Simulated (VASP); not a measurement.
# MgSe (F-43m) in VASP: single point with HSE06

Aim: the single point of MgSe with HSE06.

Program: VASP 6.6.1. These are calculated values, not measurements. Logs are shortened: lines on timing, memory, paths and dates and some standing lists are left out, and cuts for length are marked.

### Step 1. The cell of the first run

The structure is cubic, space group F-43m (No. 216). Conventional cell: a = 5.878 Å, b = 5.878 Å, c = 5.878 Å, α = 90.00°, β = 90.00°, γ = 90.00°. Within 3.4 Å of Mg (site symmetry -43m) lie 4 Se at 2.55 Å. Se (site symmetry -43m) has 4 Mg at 2.55 Å within 3.4 Å.

### Step 2. Single point, HSE06

POSCAR reads:

```
MgSe
1.0
    0.0000000000      2.9388459886      2.9388459886
    2.9388459886      0.0000000000      2.9388459886
    2.9388459886      2.9388459886      0.0000000000
Mg Se
1 1
Direct
    0.0000000000      0.0000000000      0.0000000000
    0.2500000000      0.2500000000      0.2500000000
```

INCAR.step1 reads:

```
SYSTEM = MgSe
ALGO     = Normal         ! electronic algorithm
EDIFF    = 1E-5           ! SCF threshold, eV
ENCUT    = 520            ! plane-wave cutoff, eV
GGA      = PE             ! functional
GGA_COMPAT= .False.      
ISIF     = 2              ! what is computed and relaxed
ISMEAR   = 0              ! smearing method
LASPH    = .True.         ! aspherical terms in the spheres
LCHARG   = .False.        ! write CHGCAR
LREAL    = .False.        ! projectors in reciprocal space
LWAVE    = .True.         ! write WAVECAR
NBANDS   = 11             ! bands
NELM     = 120            ! most SCF steps
PREC     = Accurate       ! precision mode
SIGMA    = 0.01           ! smearing width, eV
```

INCAR.step2 reads:

```
SYSTEM = MgSe
ALGO     = Normal         ! electronic algorithm
EDIFF    = 1E-6           ! SCF threshold, eV
ENCUT    = 520            ! plane-wave cutoff, eV
GGA      = PE             ! functional
GGA_COMPAT= .False.      
HFSCREEN = 0.2079         ! screening, 1/A
ISIF     = 2              ! what is computed and relaxed
ISMEAR   = 0              ! smearing method
ISTART   = 1            
LASPH    = .True.         ! aspherical terms in the spheres
LCHARG   = .False.        ! write CHGCAR
LHFCALC  = .True.         ! exact exchange
LREAL    = .False.        ! projectors in reciprocal space
LWAVE    = .False.        ! write WAVECAR
NBANDS   = 11             ! bands
NELM     = 120            ! most SCF steps
PREC     = Accurate       ! precision mode
PRECFOCK = Normal       
SIGMA    = 0.01           ! smearing width, eV
```

KPOINTS reads:

```
k-points
0
Gamma
  4 4 4
  0 0 0
```

Potentials or basis: VASP PAW PBE potentials, release 64 (Mg, Se).

Run with:

```
$ cat potpaw_PBE.64/Mg/POTCAR potpaw_PBE.64/Se/POTCAR > POTCAR
$ cp INCAR.step1 INCAR
$ mpirun -np 1 vasp_std > vasp.out
$ cp INCAR.step2 INCAR
$ mpirun -np 1 vasp_std > vasp.out
```

OUTCAR:

```text
SYSTEM = MgSe
   EDIFF = 1E-6
   ENCUT = 520
   GGA = PE
   HFSCREEN = 0.2079
   ISIF = 2
   ISMEAR = 0
   ISTART = 1
   LASPH = .True.
   LHFCALC = .True.
   LREAL = .False.
   NELM = 120
   PREC = Accurate
   PRECFOCK = Normal

 ion  position               nearest neighbor table
   1  0.000  0.000  0.000-   2 2.55   2 2.55   2 2.55   2 2.55
   2  0.250  0.250  0.250-   1 2.55   1 2.55   1 2.55   1 2.55

  LATTYP: Found a face centered cubic cell.
 ALAT       =     5.8776919772

  Lattice vectors:

 A1 = (   0.0000000000,   2.9388459886,   2.9388459886)
 A2 = (   2.9388459886,   0.0000000000,   2.9388459886)
 A3 = (   2.9388459886,   2.9388459886,   0.0000000000)

Analysis of symmetry for initial positions (statically):
=====================================================================
 Subroutine PRICEL returns:
 Original cell was already a primitive cell.

 Routine SETGRP: Setting up the symmetry group for a
 face centered cubic supercell.

 Subroutine GETGRP returns: Found 24 space group operations
 (whereof 24 operations were pure point group operations)
 out of a pool of 48 trial point group operations.

The static configuration has the point symmetry T_d .

Analysis of symmetry for dynamics (positions and initial velocities):
=====================================================================
 Subroutine PRICEL returns:
 Original cell was already a primitive cell.

 Routine SETGRP: Setting up the symmetry group for a
 face centered cubic supercell.

 Subroutine GETGRP returns: Found 24 space group operations
 (whereof 24 operations were pure point group operations)
 out of a pool of 48 trial point group operations.

The dynamic configuration has the point symmetry T_d .

 Subroutine INISYM returns: Found 24 space group operations
 (whereof 24 operations are pure point group operations),
 and found     1 'primitive' translations

----------------------------------------------------------------------------------------

                                     Primitive cell

  volume of cell :      50.7645

  direct lattice vectors                    reciprocal lattice vectors
     0.000000000  2.938845989  2.938845989    -0.170134809  0.170134809  0.170134809
     2.938845989  0.000000000  2.938845989     0.170134809 -0.170134809  0.170134809
     2.938845989  2.938845989  0.000000000     0.170134809  0.170134809 -0.170134809

  length of vectors
     4.156155855  4.156155855  4.156155855     0.294682133  0.294682133  0.294682133

  position of ions in fractional coordinates (direct lattice)
     0.000000000  0.000000000  0.000000000
     0.250000000  0.250000000  0.250000000

  ion indices of the primitive-cell ions
   primitive index   ion index
                 1           1
                 2           2

----------------------------------------------------------------------------------------

 KPOINTS: k-points

Automatic generation of k-mesh.
 Grid dimensions read from file:
 generate k-points for:    4    4    4

 Generating k-lattice:

  Cartesian coordinates                     Fractional coordinates (reciprocal lattice)
    -0.042533702  0.042533702  0.042533702     0.250000000  0.000000000  0.000000000
     0.042533702 -0.042533702  0.042533702     0.000000000  0.250000000  0.000000000
     0.042533702  0.042533702 -0.042533702     0.000000000  0.000000000  0.250000000

  Length of vectors
     0.073670533  0.073670533  0.073670533

  Shift w.r.t. Gamma in fractional coordinates (k-lattice)
     0.000000000  0.000000000  0.000000000

 Subroutine IBZKPT returns following result:
 ===========================================

 Found      8 irreducible k-points:

 Following reciprocal coordinates:
            Coordinates               Weight
  0.000000  0.000000  0.000000      1.000000
  0.250000  0.000000  0.000000      8.000000
  0.500000  0.000000  0.000000      4.000000
  0.250000  0.250000  0.000000      6.000000
  0.500000  0.250000  0.000000     24.000000
 -0.250000  0.250000  0.000000     12.000000
  0.500000  0.500000  0.000000      3.000000
 -0.250000  0.500000  0.250000      6.000000
   k-points           NKPTS =      8   k-points in BZ     NKDIM =     64   number of bands    NBANDS=     11
   number of dos      NEDOS =    301   number of ions     NIONS =      2
   total plane-waves  NPLWV =  32768
   dimension x,y,z NGX =    32 NGY =   32 NGZ =   32
   dimension x,y,z NGXF=    64 NGYF=   64 NGZF=   64
   ions per type =               1   1
   NGX,Y,Z   is equivalent  to a cutoff of  12.80, 12.80, 12.80 a.u.
   NGXF,Y,Z  is equivalent  to a cutoff of  25.60, 25.60, 25.60 a.u.
 SYSTEM =  MgSe
   PREC   = accura    normal or accurate (medium, high low for compatibility)
   ISTART =      1    job   : 0-new  1-cont  2-samecut
   ICHARG =      0    charge: 1-file 2-atom 10-const
   ISPIN  =      1    spin polarized calculation?
   LNONCOLLINEAR =      F non collinear calculations
   LSORBIT =      F    spin-orbit coupling
   LASPH  =      T    aspherical Exc in radial PAW
   ENCUT  =  520.0 eV  38.22 Ry    6.18 a.u.   7.73  7.73  7.73*2*pi/ulx,y,z
   NELM   =    120;   NELMIN=  2; NELMDL=  0     # of ELM steps
   EDIFF  = 0.1E-05   stopping-criterion for ELM
   LREAL  =      F    real-space projection
   EDIFFG = 0.1E-04   stopping-criterion for IOM
   NSW    =      0    number of steps for IOM
   IBRION =     -1    ionic relax: 0-MD 1-quasi-New 2-CG
   NFREE  =      0    steps in history (QN), initial steepest desc. (CG)
   ISIF   =      2    stress and relaxation
   ISYM   =      3    0-nonsym 1-usesym 2-fastsym
   POTIM  = 0.5000    time-step for ionic-motion
   TEBEG  =    0.0;   TEEND  =   0.0 temperature during run
   PSTRESS=    0.0 pullay stress
   NELECT =       8.0000    total number of electrons
   NUPDOWN=      -1.0000    fix difference up-down
   EMIN   =  10.00;   EMAX   =-10.00  energy-range for DOS
   EFERMI =   0.00;   METHOD = LEGACY
   ISMEAR =     0;   SIGMA  =   0.01  broadening in eV -4-tet -1-fermi 0-gaus
   EFERMI_NEDOS =   21; number of points for ismear=-14 and -15
   IALGO  =     38    algorithm
   IMIX   =      1    mixing-type and parameters
     AMIX     =   0.40;   BMIX     =  1.00
     AMIX_MAG =   1.60;   BMIX_MAG =  1.00
  volume/ion in A,a.u.               =      25.38       171.29
  Fermi-wavevector in a.u.,A,eV,Ry     =   0.884270  1.671027 10.638839  0.781933
  Thomas-Fermi vector in A             =   2.005147
   LORBIT       =      0    0 simple, 1 ext, 2 COOP (PROOUT), +10 PAW based schemes
   GGA     = PE    functional components
   LHFCALC =     T    Hartree Fock is set to
   PRECFOCK=normal    Normal, Fast or Accurate (Low or Medium for compatibility)
   ENCUT4O =  -1.0   cutoff for four orbital integrals eV
   NKREDX  =     1    reduce k-point grid by
   NKREDY  =     1    reduce k-point grid by
   NKREDZ  =     1    reduce k-point grid by
   AEXX    =    0.2500 exact exchange contribution
   HFSCREEN=    0.2079 screening length (either q_TF or 0.3 A-1)
   HFSCREENC=   0.2079 screening length for correlation (either q_TF or 0.3 A-1)
   ENCUTFOCK=  -1.0 apply spherical cutoff to Coloumb kernel
   IVDW    =     0    specifies the selected vdW correction
   LEPSILON=     F    determine dielectric tensor
   LRPA    =     F    only Hartree local field effects (RPA)
 non-spin polarized calculation
 Gauss-broadening in eV      SIGMA  =   0.01
  energy-cutoff  :      520.00
  volume of cell :       50.76
 maximum number of plane-waves:      1384
 NGX is ok and might be reduce to    32
  NGX = 24; NGY = 24; NGZ = 24

 number of electron       7.9999999 magnetization

 Free energy of the ion-electron system (eV)
  ---------------------------------------------------
  ext. energy  EPLUGINS =         0.00000000
  ---------------------------------------------------
  free energy    TOTEN  =        -8.76447774 eV

  energy without entropy =       -8.76447774  energy(sigma->0) =       -8.76447774

 E-fermi :   0.3315     XC(G=0):  -6.9589

 val. band max:        0.2144470074   @ k =   0.0000   0.0000   0.0000
 cond. band min:       3.9976529377   @ k =   0.0000   0.0000   0.0000
 fundamental gap:      3.7832059304
 Fermi energy:         0.3315079287

 k-point     1 :       0.0000    0.0000    0.0000
  band No.  band energies     occupation
      1     -12.5839      2.00000
      2       0.2144      2.00000
      3       0.2144      2.00000
      4       0.2144      2.00000
      5       3.9977      0.00000
      6       8.5304      0.00000
      7       8.5304      0.00000
      8       8.5304      0.00000
      9      11.8160      0.00000
     10      11.8160      0.00000
     11      13.3696      0.00000

 k-point     2 :       0.2500    0.0000    0.0000
  band No.  band energies     occupation
      1     -12.2679      2.00000
      2      -1.9415      2.00000
      3      -0.0048      2.00000
      4      -0.0048      2.00000
      5       5.5637      0.00000
      6       8.6464      0.00000
      7       8.7903      0.00000
      8       8.7903      0.00000
      9      11.2266      0.00000
     10      11.2266      0.00000
     11      12.3903      0.00000

 k-point     3 :       0.5000    0.0000    0.0000
  band No.  band energies     occupation
      1     -11.9001      2.00000
      2      -3.3861      2.00000
      3      -0.1984      2.00000
      4      -0.1984      2.00000
      5       5.5712      0.00000
      6       8.2722      0.00000
      7       8.2722      0.00000
      8       9.6555      0.00000
      9      13.3249      0.00000
     10      14.4954      0.00000
     11      14.4954      0.00000

 k-point     4 :       0.2500    0.2500    0.0000
  band No.  band energies     occupation
      1     -12.1633      2.00000
      2      -1.8261      2.00000
      3      -0.4818      2.00000
      4      -0.4818      2.00000
      5       5.8780      0.00000
      6       7.0125      0.00000
      7       9.2220      0.00000
      8      10.2702      0.00000
      9      10.2702      0.00000
     10      12.8863      0.00000
     11      15.9112      0.00000

 k-point     5 :       0.5000    0.2500    0.0000
  band No.  band energies     occupation
      1     -11.7940      2.00000
      2      -2.8679      2.00000
      3      -1.3486      2.00000
      4      -0.6578      2.00000
      5       5.8248      0.00000
      6       7.7888      0.00000
      7       9.3029      0.00000
      8      10.0877      0.00000
      9      12.4972      0.00000
     10      14.4706      0.00000
     11      15.6517      0.00000

 k-point     6 :      -0.2500    0.2500    0.0000
  band No.  band energies     occupation
      1     -11.9165      2.00000
      2      -2.6032      2.00000
      3      -1.4397      2.00000
      4      -0.2203      2.00000
      5       6.8994      0.00000
      6       7.7637      0.00000
      7       8.8512      0.00000
      8       9.4187      0.00000
      9      10.7532      0.00000
     10      13.7137      0.00000
     11      15.0819      0.00000

 k-point     7 :       0.5000    0.5000    0.0000
  band No.  band energies     occupation
      1     -11.6758      2.00000
      2      -3.0737      2.00000
      3      -1.0400      2.00000
      4      -1.0400      2.00000
      5       4.4993      0.00000
      6       6.1375      0.00000
      7      12.6210      0.00000
      8      13.1007      0.00000
      9      13.1007      0.00000
     10      15.4077      0.00000
     11      15.4077      0.00000

 k-point     8 :      -0.2500    0.5000    0.2500
  band No.  band energies     occupation
      1     -11.6682      2.00000
      2      -2.5331      2.00000
      3      -1.9087      2.00000
      4      -1.3429      2.00000
      5       6.3842      0.00000
      6       8.7533      0.00000
      7       9.0427      0.00000
      8       9.0438      0.00000
      9      13.3903      0.00000
     10      14.6231      0.00000
     11      15.3812      0.00000

------------------------ aborting loop because EDIFF is reached ----------------------------------------

  FORCE on cell =-STRESS in cart. coord.  units (eV):
  Direction    XX          YY          ZZ          XY          YZ          ZX
  --------------------------------------------------------------------------------------
  -------------------------------------------------------------------------------------
  Total        0.6098798      0.6098798      0.6098798      0.0000000     -0.0000000     -0.0000000
  in kB       19.2483868     19.2483868     19.2483868      0.0000000     -0.0000000     -0.0000000
  external PRESSURE =      19.2483868 kB  Pullay stress =       0.0000000 kB

 VOLUME and BASIS-vectors are now :
 -----------------------------------------------------------------------------
  energy-cutoff  :      520.00
  volume of cell :       50.76
      direct lattice vectors                 reciprocal lattice vectors
     0.000000000  2.938845989  2.938845989    -0.170134809  0.170134809  0.170134809
     2.938845989  0.000000000  2.938845989     0.170134809 -0.170134809  0.170134809
     2.938845989  2.938845989  0.000000000     0.170134809  0.170134809 -0.170134809

 POSITION                                       TOTAL-FORCE (eV/Angst)
 -----------------------------------------------------------------------------------
      0.00000      0.00000      0.00000        -0.000000     -0.000000      0.000000
      1.46942      1.46942      1.46942         0.000000      0.000000      0.000000
 -----------------------------------------------------------------------------------
    total drift:                               -0.000028     -0.000290      0.000189

  FREE ENERGIE OF THE ION-ELECTRON SYSTEM (eV)
  ---------------------------------------------------
  free  energy   TOTEN  =        -8.7644777376 eV

  energy  without entropy=       -8.7644777376  energy(sigma->0) =       -8.76447774
```

Run time: 3.4 min. Hardware: 1 thread of Intel Xeon Platinum 8375C at 2.90GHz (Ice Lake), shared host; peak memory 0.28 GiB.

Results:

```
Free energy            : -8.7645 eV
Pressure               : 1.9 GPa
Band gap on the k mesh : 3.78 eV
```

Caveat: the k points lie up to 0.46 Å⁻¹ apart; the PAW data sets were made with another functional, which shifts forces and pressure a little.
